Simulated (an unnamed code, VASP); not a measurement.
Two plane-wave programs on Ru2C

```
CELL_PARAMETERS angstrom
0.00000 2.72109 2.72109
2.72109 0.00000 2.72109
2.72109 2.72109 0.00000
ATOMIC_POSITIONS crystal
Ru 0.00000 0.00000 0.00000
Ru 0.75000 0.75000 0.75000
C 0.50000 0.50000 0.50000
```

Alike in both runs: functional PBE; k mesh 6 × 6 × 6; occupations gaussian, width 0.2 eV; no spin polarisation.

The unnamed code relaxed the structure, and its values are those at the end. VASP's run is a single point on that final structure, the one shown.

```csv
,VASP,unnamed code
version,VASP 6.6.1,unnamed code
potentials or method,"VASP PAW PBE potentials, release 64 (Ru_pv, C)","scalar-relativistic, plane waves, PAW"
plane-wave cutoff (eV),600,420
valence electrons in the cell,32,36
```

The unnamed code gave:

```
gap on the k mesh at the Fermi level (eV) : none
pressure (GPa)                            : -0.3
```

Q: Estimate VASP's values.

A: gap on the k mesh at the Fermi level (eV): none; pressure (GPa): 0.0.

A gap of «none» marks a metal or a gap that the smearing closes. VASP's potentials hold 32 valence electrons a cell and the unnamed code's 36, so a difference there can come from the potentials and not from the codes.

Time and hardware:

- unnamed code: 12 s of wall time on 1 thread of an Intel Xeon Platinum 8259CL (Skylake/Cascade Lake), started by `dft run input.yaml --threads 1 --pin off --max-ram 2560MiB --backend cpu --events-out ev --progress --plain --runs-dir out`.

Each time is that of a single run on a host shared with other jobs, which can slow it. The unnamed code's time covers its whole relaxation, of 4 steps. The unnamed code was a development build. These times show the scale of the cost.
